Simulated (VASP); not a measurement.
# SnO2 (P-3m1) in VASP: relaxation of shape and atoms at fixed volume with PBE+D3(BJ)

Aim: the relaxation of shape and atoms at fixed volume of SnO2 with PBE+D3(BJ).

All numbers are computed with VASP 6.6.1; they aren't measurements. Logs are shortened: lines on timing, memory, paths and dates and some standing lists are left out, and cuts for length are marked.

## Step 1: The cell of the first run

Symmetry: P-3m1, No. 164, trigonal system. The conventional cell has a = 3.184 Å, b = 3.184 Å, c = 4.548 Å, α = 90.00°, β = 90.00°, γ = 120.00°. Sn (site symmetry -3m) has 6 O at 2.09 Å within 2.8 Å. O (site symmetry 3m) has 3 Sn at 2.09 Å and 3 O at 2.72 Å within 2.8 Å.

## Step 2: Relaxation of shape and atoms at fixed volume, PBE+D3(BJ) (13.31 Å³/atom)

Input file INCAR:

```
SYSTEM = SnO2
PREC = Accurate
ENCUT = 600
EDIFF = 1E-6
ISMEAR = 0
SIGMA = 0.02
LREAL = .False.
LASPH = .True.
NELM = 80
ALGO = Normal
ISIF = 4
LWAVE = .False.
LCHARG = .False.
GGA = PE
IVDW = 12
IBRION = 2
NSW = 50
EDIFFG = -0.01
```

Input file KPOINTS:

```
Automatic mesh
0
Gamma
  12 12 6
  0 0 0
```

Input file POSCAR:

```
SnO2
1.0
    3.1838976094      0.0000000000      0.0000000000
   -1.5919488047      2.7573362128      0.0000000000
    0.0000000000      0.0000000000      4.5478610661
Sn O
1 2
Direct
    0.0000000000      0.0000000000      0.5000000000
    0.3333333333      0.6666666667      0.7199800773
    0.6666666667      0.3333333333      0.2800199227
```

Potentials or basis: VASP PAW PBE potentials, release 64 (Sn_d, O).

Started as:

```bash
cat potpaw_PBE.64/Sn_d/POTCAR potpaw_PBE.64/O/POTCAR > POTCAR
mpirun -np 1 vasp_std > vasp.out
```

OUTCAR:

```text
SYSTEM = SnO2
   PREC = Accurate
   ENCUT = 600
   EDIFF = 1E-6
   ISMEAR = 0
   LREAL = .False.
   LASPH = .True.
   NELM = 80
   ISIF = 4
   GGA = PE
   IVDW = 12
   IBRION = 2
   NSW = 50
   EDIFFG = -0.01
 IVDW          = 12

 ion  position               nearest neighbor table
   1  0.000  0.000  0.500-   2 2.09   3 2.09   3 2.09   2 2.09   3 2.09   2 2.09
   2  0.333  0.667  0.720-   1 2.09   1 2.09   1 2.09
   3  0.667  0.333  0.280-   1 2.09   1 2.09   1 2.09

  LATTYP: Found a hexagonal cell.
 ALAT       =     3.1838976094
 C/A-ratio  =     1.4283942589

  Lattice vectors:

 A1 = (   3.1838976094,   0.0000000000,   0.0000000000)
 A2 = (  -1.5919488047,   2.7573362128,   0.0000000000)
 A3 = (   0.0000000000,   0.0000000000,   4.5478610661)

Analysis of symmetry for initial positions (statically):
=====================================================================
 Subroutine PRICEL returns:
 Original cell was already a primitive cell.

 Routine SETGRP: Setting up the symmetry group for a
 hexagonal supercell.

 Subroutine GETGRP returns: Found 12 space group operations
 (whereof 12 operations were pure point group operations)
 out of a pool of 24 trial point group operations.

The static configuration has the point symmetry D_3d.

Analysis of symmetry for dynamics (positions and initial velocities):
=====================================================================
 Subroutine PRICEL returns:
 Original cell was already a primitive cell.

 Routine SETGRP: Setting up the symmetry group for a
 hexagonal supercell.

 Subroutine GETGRP returns: Found 12 space group operations
 (whereof 12 operations were pure point group operations)
 out of a pool of 24 trial point group operations.

The dynamic configuration has the point symmetry D_3d.

 Subroutine INISYM returns: Found 12 space group operations
 (whereof 12 operations are pure point group operations),
 and found     1 'primitive' translations

----------------------------------------------------------------------------------------

                                     Primitive cell

  volume of cell :      39.9260

  direct lattice vectors                    reciprocal lattice vectors
     3.183897609  0.000000000  0.000000000     0.314080452  0.181334433  0.000000000
    -1.591948805  2.757336213  0.000000000     0.000000000  0.362668867  0.000000000
     0.000000000  0.000000000  4.547861066     0.000000000  0.000000000  0.219883586

  length of vectors
     3.183897609  3.183897609  4.547861066     0.362668867  0.362668867  0.219883586
[... 67 lines left out ...]
   total plane-waves  NPLWV =  28224
   dimension x,y,z NGX =    28 NGY =   28 NGZ =   36
   dimension x,y,z NGXF=    56 NGYF=   56 NGZF=   72
   ions per type =               1   2
   NGX,Y,Z   is equivalent  to a cutoff of  14.62, 14.62, 13.16 a.u.
   NGXF,Y,Z  is equivalent  to a cutoff of  29.24, 29.24, 26.32 a.u.
 SYSTEM =  SnO2
   PREC   = accura    normal or accurate (medium, high low for compatibility)
   ISTART =      0    job   : 0-new  1-cont  2-samecut
   ICHARG =      2    charge: 1-file 2-atom 10-const
   ISPIN  =      1    spin polarized calculation?
   LNONCOLLINEAR =      F non collinear calculations
   LSORBIT =      F    spin-orbit coupling
   LASPH  =      T    aspherical Exc in radial PAW
   ENCUT  =  600.0 eV  44.10 Ry    6.64 a.u.   6.36  6.36  9.08*2*pi/ulx,y,z
   NELM   =     80;   NELMIN=  2; NELMDL= -5     # of ELM steps
   EDIFF  = 0.1E-05   stopping-criterion for ELM
   LREAL  =      F    real-space projection
   EDIFFG = -.1E-01   stopping-criterion for IOM
   NSW    =     50    number of steps for IOM
   IBRION =      2    ionic relax: 0-MD 1-quasi-New 2-CG
   NFREE  =      1    steps in history (QN), initial steepest desc. (CG)
   ISIF   =      4    stress and relaxation
   ISYM   =      2    0-nonsym 1-usesym 2-fastsym
   POTIM  = 0.5000    time-step for ionic-motion
   TEBEG  =    0.0;   TEEND  =   0.0 temperature during run
   PSTRESS=    0.0 pullay stress
   NELECT =      26.0000    total number of electrons
   NUPDOWN=      -1.0000    fix difference up-down
   EMIN   =  10.00;   EMAX   =-10.00  energy-range for DOS
   EFERMI =   0.00;   METHOD = LEGACY
   ISMEAR =     0;   SIGMA  =   0.02  broadening in eV -4-tet -1-fermi 0-gaus
   EFERMI_NEDOS =   21; number of points for ismear=-14 and -15
   IALGO  =     38    algorithm
   IMIX   =      4    mixing-type and parameters
     AMIX     =   0.40;   BMIX     =  1.00
     AMIX_MAG =   1.60;   BMIX_MAG =  1.00
  volume/ion in A,a.u.               =      13.31        89.81
  Fermi-wavevector in a.u.,A,eV,Ry     =   1.418994  2.681510 27.395936  2.013544
  Thomas-Fermi vector in A             =   2.540061
   LORBIT       =      0    0 simple, 1 ext, 2 COOP (PROOUT), +10 PAW based schemes
   GGA     = PE    functional components
   LHFCALC =     F    Hartree Fock is set to
   AEXX    =    0.0000 exact exchange contribution
   IVDW    =    12    specifies the selected vdW correction
   LEPSILON=     F    determine dielectric tensor
   LRPA    =     F    only Hartree local field effects (RPA)
 conjugate gradient relaxation of ions
 non-spin polarized calculation
 Gauss-broadening in eV      SIGMA  =   0.02
  energy-cutoff  :      600.00
  volume of cell :       39.93
 maximum number of plane-waves:      1362
 NGX is ok and might be reduce to    28

--------------------------------------- Ionic step        1  -------------------------------------------

 number of electron      26.0000012 magnetization

 Free energy of the ion-electron system (eV)
  ---------------------------------------------------
  ext. energy  EPLUGINS =         0.00000000
  ---------------------------------------------------
  free energy    TOTEN  =       -18.10381421 eV

  energy without entropy =      -18.10381421  energy(sigma->0) =      -18.10381421

------------------------ aborting loop because EDIFF is reached ----------------------------------------

 Edisp (eV)   -0.58427

 E8    (eV) :    -0.2314
[... 196 lines left out ...]
--------------------------------------- Ionic step        6  -------------------------------------------

 number of electron      25.9999999 magnetization

 Free energy of the ion-electron system (eV)
  ---------------------------------------------------
  ext. energy  EPLUGINS =         0.00000000
  ---------------------------------------------------
  free energy    TOTEN  =       -18.12240629 eV

  energy without entropy =      -18.12240629  energy(sigma->0) =      -18.12240629

 E-fermi :   4.6067     XC(G=0): -10.5659

 val. band max:        4.4582179586   @ k =   0.0833   0.0833   0.0000
 cond. band min:       6.1670656032   @ k =   0.0000   0.0000   0.0000
 fundamental gap:      1.7088476446
 Fermi energy:         4.6067020328

 k-point     1 :       0.0000    0.0000    0.0000
  band No.  band energies     occupation
      1     -15.7227      2.00000
      2     -15.4840      2.00000
      3     -15.4840      2.00000
      4     -15.2955      2.00000
      5     -15.2955      2.00000
      6     -13.7668      2.00000
[... 457 lines left out ...]
      4     -15.3366      2.00000
      5     -15.2917      2.00000
      6     -13.5182      2.00000
[... 9 lines left out ...]
     16      14.1425      0.00000
     17      16.1666      0.00000

 [... further k-points ...]

------------------------ aborting loop because EDIFF is reached ----------------------------------------

 Edisp (eV)   -0.58652

 E8    (eV) :    -0.2328
[... 26 lines left out ...]
  FREE ENERGIE OF THE ION-ELECTRON SYSTEM (eV)
  ---------------------------------------------------
  free  energy   TOTEN  =       -18.7089238343 eV

  energy  without entropy=      -18.7089238343  energy(sigma->0) =      -18.70892383

 reached required accuracy - stopping structural energy minimisation
```

Wall time 3.6 min (1 thread of Oxide Virtual Turin-like, shared host); peak memory 0.21 GiB.

What came out:

```
Free energy                : -18.7089 eV
Energy gained by relaxing  : 6.9 meV/atom
Ionic steps                : 6
Pressure after relaxing    : 0.9 GPa
Band gap on the k mesh     : 1.71 eV (least direct gap 1.73 eV)
Dispersion energy per atom : -0.196 eV
```

Step by step:
```tsv
step	energy change (eV)	largest force (eV/Å)	pressure (GPa)	volume (Å³)
1	0.0000	0.3971	5.53	39.93
2	-0.0166	0.1387	2.89	39.93
3	-0.0203	0.0617	0.84	39.93
4	-0.0203	0.0499	0.95	39.93
5	-0.0208	0.0122	0.88	39.93
6	-0.0208	0.0003	0.85	39.93
```

Final structure:
```
CELL_PARAMETERS angstrom
3.21660 0.00000 0.00000
-1.60830 2.78566 0.00000
0.00000 0.00000 4.45586
ATOMIC_POSITIONS crystal
Sn 0.00000 0.00000 0.50000
O 0.33333 0.66667 0.72680
O 0.66667 0.33333 0.27320
```

Caveat: spin-orbit coupling is left out, which moves the levels of the heavy elements. A k mesh can miss the band edges.
